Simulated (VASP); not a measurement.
Crystal: As2Se.

```
As Se
1.0
     3.77315    0.00000    0.00000
     0.00000    3.77315    0.00000
     0.00000    0.00000    5.59474
As Se
2 1
Direct
  0.50000 0.00000 0.77776
  0.00000 0.50000 0.22224
  0.00000 0.00000 0.50000
```

The cell was generated, and may not be a known phase.

```yaml
Program: VASP 6.6.1
Task: relaxation of cell and atoms
Functional: PBE
Potentials_or_basis: VASP PAW PBE potentials, release 64 (As, Se)
Cutoff: 600 eV
k_mesh: 4 × 4 × 4
Occupations: gaussian, width 0.1 eV
Spin: no spin polarisation
```

At the start: pressure 3.2 GPa; volume 26.55 Å³/atom.

Where does the relaxation end?

Over 20 steps the energy falls by 309.2 meV/atom and the volume is 22.71 Å³/atom (-14.5 %); space group P-4m2 (No. 115, to 0.1 Å) before and after.

The path:
```
step  energy change (eV)  largest force (eV/Å)  pressure (GPa)  volume (Å³)
   1              0.0000                1.7954            3.22        79.65
   2             -0.3198                0.6102           -3.69        85.86
   3             -0.3212                0.5477           -3.99        86.21
   4             -0.6074                0.3915           -4.37        80.52
   5             -0.5370                0.4988            1.10        63.84
   6             -0.5936                0.0185           -0.27        66.00
   7             -0.7911                0.0115           -3.33        73.19
   8             -0.8362                0.4496            4.25        64.90
   9             -0.8692                0.2425            0.75        67.93
  10             -0.8918                0.2516            0.42        68.52
  11             -0.8958                0.2632            0.27        68.89
  12             -0.9048                0.1721           -0.61        69.62
  13             -0.9061                0.1066           -1.24        70.13
  14             -0.9103                0.0887           -1.23        69.94
  15             -0.9197                0.0253           -1.11        69.38
  16             -0.9123                0.2339           -0.75        68.26
  17             -0.9209                0.1223           -0.92        68.98
  18             -0.9269                0.0636            0.00        68.14
  19             -0.9271                0.0489            0.19        67.97
  20             -0.9276                0.0394            0.10        68.13
```

Final structure:
```
CELL_PARAMETERS angstrom
3.44171 0.00000 0.00000
0.00000 3.44171 0.00000
0.00000 0.00000 5.75155
ATOMIC_POSITIONS crystal
As 0.50000 0.00000 0.84660
As 0.00000 0.50000 0.15340
Se 0.00000 0.00000 0.50000
```

Caveat: the k points lie up to 0.46 Å⁻¹ apart in the final cell, too coarse for converged energies and pressures of a metal.

Time and hardware: the PBE cell relaxation behind this (3 atoms in its input) took 4.1 min of wall time on one MPI rank of AMD EPYC 7R13 (Zen 3). Command: `mpirun -np 1 vasp_std > vasp.out`. The host was shared, so the time is rough.
